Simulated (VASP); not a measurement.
# TiH (P1) in VASP: notebook

Runs on TiH. Level: r2SCAN. Tasks: single point.

Everything below comes from runs of VASP 6.6.1. Logs are shortened: lines on timing, memory, paths and dates and some standing lists are left out, and cuts for length are marked.

## 1. The cell of the first run

The typed cell holds 4 atoms: a = 2.943 Å, b = 2.943 Å, c = 4.561 Å, α = 90.00°, β = 90.00°, γ = 90.00°.

## 2. Single point, r2SCAN

Contents of POSCAR:

```
TiH
1.0
    2.9425693064      0.0000000000      0.0000000000
    0.0000000000      2.9425693064      0.0000000000
    0.0000000000      0.0000000000      4.5605137087
Ti H
2 2
Direct
    0.5087100000      0.0064800000      0.5048300000
    0.9923500000      0.4862000000      0.0004100000
    0.0146500000      0.0155100000      0.2485000000
    0.0030900000      0.0058600000      0.7455500000
```

Contents of INCAR.step1:

```
PREC     = Accurate       # precision mode
ENCUT    = 520            # plane-wave cutoff, eV
ISMEAR   = -1             # smearing method
SIGMA    = 0.1            # smearing width, eV
LREAL    = False          # projectors in reciprocal space
LASPH    = True           # aspherical terms in the spheres
NELM     = 60             # most SCF steps
NBANDS   = 21             # bands
GGA      = PE             # functional
ALGO     = Normal         # electronic algorithm
EDIFF    = 1E-4           # SCF threshold, eV
LWAVE    = True           # write WAVECAR
LCHARG   = False          # write CHGCAR
```

Contents of INCAR.step2:

```
PREC     = Accurate       # precision mode
ENCUT    = 520            # plane-wave cutoff, eV
EDIFF    = 1E-6           # SCF threshold, eV
ISMEAR   = -1             # smearing method
SIGMA    = 0.1            # smearing width, eV
LREAL    = False          # projectors in reciprocal space
LASPH    = True           # aspherical terms in the spheres
NELM     = 60             # most SCF steps
ALGO     = Normal         # electronic algorithm
ISIF     = 2              # what is computed and relaxed
LWAVE    = False          # write WAVECAR
LCHARG   = False          # write CHGCAR
METAGGA  = R2SCAN         # meta-GGA
LMIXTAU  = True         
NBANDS   = 21             # bands
ISTART   = 1
```

Contents of KPOINTS:

```
regular mesh
0
Gamma
  5 5 4
```

Potentials or basis: VASP PAW PBE potentials, release 64 (Ti_sv, H).

The run is started by

```console
$ cat potpaw_PBE.64/Ti_sv/POTCAR potpaw_PBE.64/H/POTCAR > POTCAR
$ cp INCAR.step1 INCAR
$ mpirun -np 1 vasp_std > vasp.out
$ cp INCAR.step2 INCAR
$ mpirun -np 1 vasp_std > vasp.out
```

OUTCAR:

```text
PREC = Accurate
   ENCUT = 520
   EDIFF = 1E-6
   ISMEAR = -1
   LREAL = False
   LASPH = True
   NELM = 60
   ISIF = 2
   METAGGA = R2SCAN
   ISTART = 1

 ion  position               nearest neighbor table
   1  0.509  0.006  0.505-   4 1.82   4 1.85   3 1.87   3 1.89
   2  0.992  0.486  0.000-   3 1.79   4 1.83
   3  0.015  0.016  0.248-   2 1.79   1 1.87   1 1.89
   4  0.003  0.006  0.746-   1 1.82   2 1.83   1 1.85

  LATTYP: Found a simple tetragonal cell.
 ALAT       =     2.9425693064
 C/A-ratio  =     1.5498407119

  Lattice vectors:

 A1 = (   2.9425693064,   0.0000000000,   0.0000000000)
 A2 = (   0.0000000000,   2.9425693064,   0.0000000000)
 A3 = (   0.0000000000,   0.0000000000,   4.5605137087)

Analysis of symmetry for initial positions (statically):
=====================================================================
 Subroutine PRICEL returns:
 Original cell was already a primitive cell.

 Routine SETGRP: Setting up the symmetry group for a
 simple tetragonal supercell.

 Subroutine GETGRP returns: Found  1 space group operations
 (whereof  1 operations were pure point group operations)
 out of a pool of 16 trial point group operations.

The static configuration has the point symmetry C_1 .

Analysis of symmetry for dynamics (positions and initial velocities):
=====================================================================
 Subroutine PRICEL returns:
 Original cell was already a primitive cell.

 Routine SETGRP: Setting up the symmetry group for a
 simple tetragonal supercell.

 Subroutine GETGRP returns: Found  1 space group operations
 (whereof  1 operations were pure point group operations)
 out of a pool of 16 trial point group operations.

The dynamic configuration has the point symmetry C_1 .

 Subroutine INISYM returns: Found  1 space group operations
 (whereof  1 operations are pure point group operations),
 and found     1 'primitive' translations

----------------------------------------------------------------------------------------

                                     Primitive cell

  volume of cell :      39.4882

  direct lattice vectors                    reciprocal lattice vectors
     2.942569306  0.000000000  0.000000000     0.339839064  0.000000000  0.000000000
     0.000000000  2.942569306  0.000000000     0.000000000  0.339839064  0.000000000
     0.000000000  0.000000000  4.560513709     0.000000000  0.000000000  0.219273543

  length of vectors
     2.942569306  2.942569306  4.560513709     0.339839064  0.339839064  0.219273543

  position of ions in fractional coordinates (direct lattice)
     0.508710000  0.006480000  0.504830000
     0.992350000  0.486200000  0.000410000
     0.014650000  0.015510000  0.248500000
     0.003090000  0.005860000  0.745550000

  ion indices of the primitive-cell ions
   primitive index   ion index
                 1           1
                 2           2
                 3           3
                 4           4

----------------------------------------------------------------------------------------

 KPOINTS: regular mesh

Automatic generation of k-mesh.
 Grid dimensions read from file:
 generate k-points for:    5    5    4

 Generating k-lattice:

  Cartesian coordinates                     Fractional coordinates (reciprocal lattice)
     0.067967813  0.000000000  0.000000000     0.200000000  0.000000000  0.000000000
     0.000000000  0.067967813  0.000000000     0.000000000  0.200000000  0.000000000
     0.000000000  0.000000000  0.054818386     0.000000000  0.000000000  0.250000000

  Length of vectors
     0.067967813  0.067967813  0.054818386

  Shift w.r.t. Gamma in fractional coordinates (k-lattice)
     0.000000000  0.000000000  0.000000000

 Subroutine IBZKPT returns following result:
 ===========================================

 Found     51 irreducible k-points:

 Following reciprocal coordinates:
            Coordinates               Weight
  0.000000  0.000000  0.000000      1.000000
  0.200000  0.000000  0.000000      2.000000
  0.000000  0.200000  0.000000      2.000000
  0.400000  0.000000  0.000000      2.000000
  0.000000  0.400000  0.000000      2.000000
  0.200000  0.200000  0.000000      2.000000
[... 16 lines left out ...]
  0.200000  0.200000  0.250000      2.000000
 -0.200000  0.200000  0.250000      2.000000
 [... further k-points ...]
   k-points           NKPTS =     51   k-points in BZ     NKDIM =     51   number of bands    NBANDS=     21
   number of dos      NEDOS =    301   number of ions     NIONS =      4
   total plane-waves  NPLWV =  20736
   dimension x,y,z NGX =    24 NGY =   24 NGZ =   36
   dimension x,y,z NGXF=    48 NGYF=   48 NGZF=   72
   ions per type =               2   2
   NGX,Y,Z   is equivalent  to a cutoff of  13.56, 13.56, 13.12 a.u.
   NGXF,Y,Z  is equivalent  to a cutoff of  27.12, 27.12, 26.25 a.u.
 SYSTEM =  unknown system
   PREC   = accura    normal or accurate (medium, high low for compatibility)
   ISTART =      1    job   : 0-new  1-cont  2-samecut
   ICHARG =      0    charge: 1-file 2-atom 10-const
   ISPIN  =      1    spin polarized calculation?
   LNONCOLLINEAR =      F non collinear calculations
   LSORBIT =      F    spin-orbit coupling
   LASPH  =      T    aspherical Exc in radial PAW
   ENCUT  =  520.0 eV  38.22 Ry    6.18 a.u.   5.47  5.47  8.48*2*pi/ulx,y,z
   NELM   =     60;   NELMIN=  2; NELMDL=  0     # of ELM steps
   EDIFF  = 0.1E-05   stopping-criterion for ELM
   LREAL  =      F    real-space projection
   EDIFFG = 0.1E-04   stopping-criterion for IOM
   NSW    =      0    number of steps for IOM
   IBRION =     -1    ionic relax: 0-MD 1-quasi-New 2-CG
   NFREE  =      0    steps in history (QN), initial steepest desc. (CG)
   ISIF   =      2    stress and relaxation
   ISYM   =      2    0-nonsym 1-usesym 2-fastsym
   POTIM  = 0.5000    time-step for ionic-motion
   TEBEG  =    0.0;   TEEND  =   0.0 temperature during run
   PSTRESS=    0.0 pullay stress
   NELECT =      26.0000    total number of electrons
   NUPDOWN=      -1.0000    fix difference up-down
   EMIN   =  10.00;   EMAX   =-10.00  energy-range for DOS
   EFERMI =   0.00;   METHOD = LEGACY
   ISMEAR =    -1;   SIGMA  =   0.10  broadening in eV -4-tet -1-fermi 0-gaus
   EFERMI_NEDOS =   21; number of points for ismear=-14 and -15
   IALGO  =     38    algorithm
   IMIX   =      4    mixing-type and parameters
     AMIX     =   0.40;   BMIX     =  1.00
     AMIX_MAG =   1.60;   BMIX_MAG =  1.00
  volume/ion in A,a.u.               =       9.87        66.62
  Fermi-wavevector in a.u.,A,eV,Ry     =   1.424219  2.691384 27.598069  2.028401
  Thomas-Fermi vector in A             =   2.544734
   LORBIT       =      0    0 simple, 1 ext, 2 COOP (PROOUT), +10 PAW based schemes
   METAGGA = R2SCAN    functional components
   LHFCALC =     F    Hartree Fock is set to
   AEXX    =    0.0000 exact exchange contribution
   IVDW    =     0    specifies the selected vdW correction
   LEPSILON=     F    determine dielectric tensor
   LRPA    =     F    only Hartree local field effects (RPA)
 non-spin polarized calculation
  energy-cutoff  :      520.00
  volume of cell :       39.49
 maximum number of plane-waves:      1081
 NGX is ok and might be reduce to    24
   NGX = 11   NGY = 11   NGZ = 17

 number of electron      26.0000003 magnetization

 Free energy of the ion-electron system (eV)
  ---------------------------------------------------
  ext. energy  EPLUGINS =         0.00000000
  ---------------------------------------------------
  free energy    TOTEN  =       -34.49039545 eV

  energy without entropy =      -34.43053870  energy(sigma->0) =      -34.46046708

 E-fermi :   7.6751     XC(G=0): -12.3379

 val. band max:        7.6658802309   @ k =   0.0000   0.4000   0.5000
 cond. band min:       7.6770493106   @ k =   0.4000   0.0000   0.5000
 fundamental gap:      0.0111690797
 Fermi energy:         7.6750710390

 k-point     1 :       0.0000    0.0000    0.0000
  band No.  band energies     occupation
      1     -51.6459      2.00000
      2     -51.5559      2.00000
      3     -27.0634      2.00000
      4     -26.7224      2.00000
      5     -26.7216      2.00000
      6     -26.5912      2.00000
[... 13 lines left out ...]
     20      10.9671      0.00000
     21      15.7560      0.00000

 k-point     2 :       0.2000    0.0000    0.0000
  band No.  band energies     occupation
      1     -51.6242      2.00000
      2     -51.5510      2.00000
      3     -27.0032      2.00000
      4     -26.8471      2.00000
      5     -26.7039      2.00000
      6     -26.6795      2.00000
[... 13 lines left out ...]
     20      11.6751      0.00000
     21      14.9122      0.00000

 k-point     3 :       0.0000    0.2000    0.0000
  band No.  band energies     occupation
      1     -51.6243      2.00000
      2     -51.5510      2.00000
      3     -27.0036      2.00000
      4     -26.8452      2.00000
      5     -26.7043      2.00000
      6     -26.6773      2.00000
[... 13 lines left out ...]
     20      11.6549      0.00000
     21      14.8922      0.00000
[... 457 lines left out ...]
 k-point    23 :       0.2000    0.2000    0.2500
  band No.  band energies     occupation
      1     -51.5955      2.00000
      2     -51.5534      2.00000
      3     -26.9491      2.00000
      4     -26.8786      2.00000
      5     -26.7618      2.00000
      6     -26.7430      2.00000
[... 13 lines left out ...]
     20      11.7595      0.00000
     21      15.2330      0.00000

 k-point    24 :      -0.2000    0.2000    0.2500
  band No.  band energies     occupation
      1     -51.5956      2.00000
      2     -51.5533      2.00000
      3     -26.9515      2.00000
      4     -26.8772      2.00000
      5     -26.7574      2.00000
      6     -26.7468      2.00000
[... 13 lines left out ...]
     20      11.7388      0.00000
     21      15.2773      0.00000

 [... further k-points ...]

------------------------ aborting loop because EDIFF is reached ----------------------------------------

  FORCE on cell =-STRESS in cart. coord.  units (eV):
  Direction    XX          YY          ZZ          XY          YZ          ZX
  --------------------------------------------------------------------------------------
  -------------------------------------------------------------------------------------
  Total        0.3279014      0.2885295      0.1661817     -0.0276455     -0.2063024      0.2218431
  in kB       13.3041344     11.7066780      6.7425884     -1.1216753     -8.3704283      9.0009697
  external PRESSURE =      10.5844669 kB  Pullay stress =       0.0000000 kB

 VOLUME and BASIS-vectors are now :
 -----------------------------------------------------------------------------
  energy-cutoff  :      520.00
  volume of cell :       39.49
      direct lattice vectors                 reciprocal lattice vectors
     2.942569306  0.000000000  0.000000000     0.339839064  0.000000000  0.000000000
     0.000000000  2.942569306  0.000000000     0.000000000  0.339839064  0.000000000
     0.000000000  0.000000000  4.560513709     0.000000000  0.000000000  0.219273543

 POSITION                                       TOTAL-FORCE (eV/Angst)
 -----------------------------------------------------------------------------------
      1.49691      0.01907      2.30228        -0.115823     -0.088102     -0.272939
      2.92006      1.43068      0.00187         0.198989      0.836743     -0.102888
      0.04311      0.04564      1.13329        -0.153968     -0.489224      0.181663
      0.00909      0.01724      3.40009         0.070801     -0.259417      0.194164
 -----------------------------------------------------------------------------------
    total drift:                                0.000004      0.000412     -0.001096

  FREE ENERGIE OF THE ION-ELECTRON SYSTEM (eV)
  ---------------------------------------------------
  free  energy   TOTEN  =       -34.4903954528 eV

  energy  without entropy=      -34.4305387033  energy(sigma->0) =      -34.46046708
```

Run time: 1.8 min. Hardware: 1 thread of Intel Xeon Platinum 8124M at 3.00GHz (Skylake/Cascade Lake), shared host; peak memory 0.18 GiB.

What came out:

```
Free energy            : -34.4904 eV
Pressure               : 1.1 GPa
Largest force          : 0.866 eV/Å
Band gap on the k mesh : zero (bands 13 and 14 overlap by 0.67 eV)
```

Forces on the atoms (eV/Å):
```
Ti  -0.116 -0.088 -0.273
Ti   0.199  0.837 -0.103
H   -0.154 -0.489  0.182
H    0.071 -0.259  0.194
```

Stress tensor (GPa, compression positive):
```
 1.33 -0.11  0.90
-0.11  1.17 -0.84
 0.90 -0.84  0.67
```

Levels at points of the mesh, in eV from the Fermi level:
| k point | band 11 | band 12 | band 13 | band 14 | band 15 | band 16 |
| --- | --- | --- | --- | --- | --- | --- |
| (0.00, 0.00, 0.00) | -2.80 | -2.57 | 0.08 | 0.72 | 0.73 | 1.77 |
| (0.00, 0.00, 0.50) | -1.47 | -1.39 | 0.03 | 0.17 | 1.57 | 1.60 |

Caveat: the k points lie up to 0.43 Å⁻¹ apart, too coarse for converged energies and pressures of a metal; the PAW data sets were made with another functional, which shifts forces and pressure a little.

## 3. Single point, r2SCAN

This run uses another cell than the first one, of 9.97 Å³/atom.

Contents of POSCAR:

```
TiH
1.0
    2.9523943185      0.0000000000      0.0000000000
    0.0000000000      2.9523943185      0.0000000000
    0.0000000000      0.0000000000      4.5757409125
Ti H
2 2
Direct
    0.5087100000      0.0064800000      0.5048300000
    0.9923500000      0.4862000000      0.0004100000
    0.0146500000      0.0155100000      0.2485000000
    0.0030900000      0.0058600000      0.7455500000
```

Contents of INCAR.step1:

```
SYSTEM = TiH
  ALGO = Normal
  EDIFF = 1E-4
  ENCUT = 520
  GGA = PE
  ISMEAR = -1
  LASPH = .TRUE.
  LCHARG = .FALSE.
  LREAL = .FALSE.
  LWAVE = .TRUE.
  NBANDS = 21
  NELM = 100
  PREC = Accurate
  SIGMA = 0.1
```

Contents of INCAR.step2:

```
SYSTEM = TiH
  ALGO = Normal
  EDIFF = 1E-7
  ENCUT = 520
  ISIF = 2
  ISMEAR = -1
  ISTART = 1
  LASPH = .TRUE.
  LCHARG = .FALSE.
  LMIXTAU = .TRUE.
  LREAL = .FALSE.
  LWAVE = .FALSE.
  METAGGA = R2SCAN
  NBANDS = 21
  NELM = 100
  PREC = Accurate
  SIGMA = 0.1
```

Contents of KPOINTS:

```
k-points
0
G
  5 5 4
  0 0 0
```

Potentials or basis: VASP PAW PBE potentials, release 64 (Ti_sv, H).

The run is started by

```console
$ cat potpaw_PBE.64/Ti_sv/POTCAR potpaw_PBE.64/H/POTCAR > POTCAR
$ cp INCAR.step1 INCAR
$ mpirun -np 1 vasp_std > vasp.out
$ cp INCAR.step2 INCAR
$ mpirun -np 1 vasp_std > vasp.out
```

Wall time 1.9 min (1 thread of Intel Xeon Platinum 8124M at 3.00GHz (Skylake/Cascade Lake), shared host); peak memory 0.18 GiB.

It converged, with:

| Property | Result |
| --- | --- |
| Free energy | -34.4919 eV |
| Pressure | -0.3 GPa |
| Largest force | 0.844 eV/Å |
| Band gap on the k mesh | zero (bands 13 and 14 overlap by 0.67 eV) |

Forces on the atoms (eV/Å):
```
Ti  -0.112 -0.083 -0.266
Ti   0.197  0.815 -0.102
H   -0.153 -0.478  0.178
H    0.068 -0.253  0.190
```

Stress tensor (GPa, compression positive):
```
 0.05 -0.11  0.87
-0.11 -0.10 -0.81
 0.87 -0.81 -0.75
```

Levels at points of the mesh, in eV from the Fermi level:
```
           k point  band 11  band 12  band 13  band 14  band 15  band 16
(0.00, 0.00, 0.00)    -2.78    -2.54     0.08     0.71     0.73     1.75
(0.00, 0.00, 0.50)    -1.45    -1.37     0.03     0.17     1.55     1.58
```

Caveat: the k points lie up to 0.43 Å⁻¹ apart, too coarse for converged energies and pressures of a metal; the PAW data sets were made with another functional, which shifts forces and pressure a little.

The gap in the log of VASP goes by the Fermi energy; the results here count the filled bands.